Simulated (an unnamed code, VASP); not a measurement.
## CsBr: VASP beside the unnamed code

```
CELL_PARAMETERS angstrom
0.00000 3.44574 3.44574
3.44574 0.00000 3.44574
3.44574 3.44574 0.00000
ATOMIC_POSITIONS crystal
Cs 0.00000 0.00000 0.00000
Br 0.50000 0.50000 0.50000
```

Alike in both runs: task single point; functional PBE; k mesh 7 × 7 × 7; occupations gaussian, width 0.105 eV; no spin polarisation.

|  | VASP | unnamed code |
| --- | --- | --- |
| version | VASP 6.6.1 | unnamed code |
| potentials or method | VASP PAW PBE potentials, release 64 (Cs_sv, Br), cutoff 500 eV | PAW plane waves |
| valence electrons in the cell | 16 | 16 |

|  | VASP | unnamed code | unnamed code less VASP |
| --- | --- | --- | --- |
| gap on the k mesh at the Fermi level (eV) | 4.79 | 4.80 | +0.013 |
| pressure (GPa) | 3.8 | 3.7 | -0.06 |

With one functional, cell and mesh, what is left measures potentials, basis and numerics.

Neither program's run includes spin-orbit coupling.
